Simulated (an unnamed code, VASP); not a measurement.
One calculation of PbS, two programs

File POSCAR:

```
PbS
1.0
    0.0000000000      3.0458238589      3.0458238589
    3.0458238589      0.0000000000      3.0458238589
    3.0458238589      3.0458238589      0.0000000000
Pb S
1 1
Direct
    0.0000000000      0.0000000000      0.0000000000
    0.5000000000      0.5000000000      0.5000000000
```

The input INCAR.step1:

```
SYSTEM = PbS
ALGO = Normal
EDIFF = 1E-5
ENCUT = 550
GGA = PE
GGA_COMPAT = .False.
ISMEAR = 0
LASPH = .True.
LCHARG = .False.
LREAL = .False.
LWAVE = .True.
NBANDS = 17
NELM = 120
PREC = Accurate
SIGMA = 0.01
```

Contents of INCAR.step2:

```
SYSTEM = PbS
ALGO = Normal
EDIFF = 1E-6
ENCUT = 550
GGA_COMPAT = .False.
ISIF = 2
ISMEAR = 0
ISTART = 1
LASPH = .True.
LCHARG = .False.
LMIXTAU = .True.
LREAL = .False.
LWAVE = .False.
METAGGA = R2SCAN
NBANDS = 17
NELM = 120
PREC = Accurate
SIGMA = 0.01
```

File KPOINTS:

```
k-points
0
Gamma
  6 6 6
  0 0 0
```

Input for the unnamed code:

```yaml
crystal:
  lattice:
    - [0.0, 3.0458238589, 3.0458238589]
    - [3.0458238589, 0.0, 3.0458238589]
    - [3.0458238589, 3.0458238589, 0.0]
  atoms:
    - { symbol: Pb, position: [0.0, 0.0, 0.0] }
    - { symbol: S, position: [0.5, 0.5, 0.5] }
kpoints:
  mp_grid: { grid: [6, 6, 6] }
hamiltonian:
  xc: r2scan
scf:
  occupations: { method: fixed }
  n_extra_bands: 4
output:
  forces: true
  stress: true
  eigenvalues: true
```

Alike in both runs: task single point; functional r2SCAN; k mesh 6 × 6 × 6; no spin polarisation.

|  | VASP | unnamed code |
| --- | --- | --- |
| version | VASP 6.6.1 | unnamed code |
| potentials or method | VASP PAW PBE potentials, release 64 (Pb_d, S) | plane waves, PAW |
| plane-wave cutoff (eV) | 550 | 500 |
| occupations | gaussian, width 0.01 eV | fixed |
| valence electrons in the cell | 20 | 20 |

```csv
,VASP,unnamed code,unnamed code less VASP
gap on the k mesh at the Fermi level (eV),0.89,0.89,-0.009
pressure (GPa),-3.0,-3.0,+0.01
```

VASP's potentials were made for PBE, not for r2SCAN.

Neither program's run includes spin-orbit coupling.

Cost of the runs:

|  | unnamed code | VASP |
| --- | --- | --- |
| wall time | 4 s | not given |
| run on | 2 threads | 1 core |
| processor | Intel Xeon at 2.5 GHz (Skylake/Cascade Lake) | Intel Xeon 8259CL |
| launch command | `dft run input.yaml --threads 2 --pin off --max-ram 3686MiB --backend cpu --events-out ev --progress --plain --runs-dir out` | `mpirun -np 1 vasp_std > vasp.out` |

Each time is that of a single run on a shared host, so it is rough. A run may also have computed things that aren't shown. The unnamed code was a development build. These times show the scale of the cost.
